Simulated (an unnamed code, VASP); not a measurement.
**One calculation of Na2H5, two programs**

```xyz
7
Lattice="-2.7614 2.7614 3.3749 2.7614 -2.7614 3.3749 2.7614 2.7614 -3.3749" Properties=species:S:1:pos:R:3 pbc="T T T"
Na    0.0000    2.7614    1.6875
Na    2.7614    0.0000    1.6875
H     0.0000    4.2788    0.0000
H     0.0000    1.2440    0.0000
H     1.2440    0.0000    0.0000
H     4.2788    0.0000    0.0000
H     0.0000    0.0000    0.0000
```

Alike in both runs: task relaxation of cell and atoms; functional PBE; k mesh 10 × 10 × 10; occupations gaussian, width 0.1 eV; no spin polarisation.

|  | VASP | unnamed code |
| --- | --- | --- |
| version | VASP 6.6.1 | unnamed code |
| potentials or method | VASP PAW PBE potentials, release 64 (Na_pv, H) | scalar-relativistic, plane waves, PAW |
| plane-wave cutoff (eV) | 600 | 420 |
| valence electrons in the cell | 19 | 23 |

The unnamed code gave:

* gap on the k mesh at the Fermi level, each at its own relaxed structure (eV): none
* relaxed volume (Å³/atom): 14.76
* relaxed length of the cell vector where the two differ most in proportion (Å): 5.155

What did VASP give for the same quantities?

gap on the k mesh at the Fermi level, each at its own relaxed structure (eV): none; relaxed volume (Å³/atom): 14.79; relaxed length of the cell vector where the two differ most in proportion (Å): 5.158.

A gap of «none» marks a metal or a gap that the smearing closes. VASP's potentials hold 19 valence electrons a cell and the unnamed code's 23, so a difference there can come from the potentials and not from the codes.

How long it took:

- unnamed code: 36 s of wall time on 1 thread of an Arm Neoverse V2, started by `dft run input.yaml --threads 1 --pin off --max-ram 2560MiB --backend cpu --events-out ev --progress --plain --runs-dir out`.

Each time is that of a single run on a shared host, so it is rough. The unnamed code's time covers its whole relaxation, of 4 steps. The unnamed code was a development build.
